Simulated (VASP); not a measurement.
HgTe, 2 atoms in the cell. The typed cell holds 2 atoms: a = 4.581 Å, b = 4.581 Å, c = 4.581 Å, α = 96.66°, β = 96.66°, γ = 140.19°. 

```yaml
Program: VASP 6.6.1
Task: single point
Functional: PBE
Potentials_or_basis: VASP PAW PBE potentials, release 64 (Hg, Te)
Cutoff: 520 eV
k_mesh: 7 × 7 × 5
Occupations: fermi-dirac, width 0.025 eV
Spin: no spin polarisation
Dipole_correction: no
Further_INCAR_settings: ALGO = Normal; EDIFF = 1e-07; NBANDS = 16
```

Potentials or basis: VASP PAW PBE potentials, release 64 (Hg, Te).

The run is started by

```sh
$ cat potpaw_PBE.64/Hg/POTCAR potpaw_PBE.64/Te/POTCAR > POTCAR
$ mpirun -np 1 vasp_std > vasp.out
```

Hardware: 1 thread of Intel(R) Xeon(R) Platinum 8259CL CPU @ 2.50GHz (Skylake/Cascade Lake), on a shared host.

Problem. Estimate the wall time of this run.

Solution. Run time: 2.1 min on 1 thread of Intel(R) Xeon(R) Platinum 8259CL CPU @ 2.50GHz (Skylake/Cascade Lake), with other jobs on the host, peak memory 0.28 GiB. Counts: scf iterations 14, k points 123.
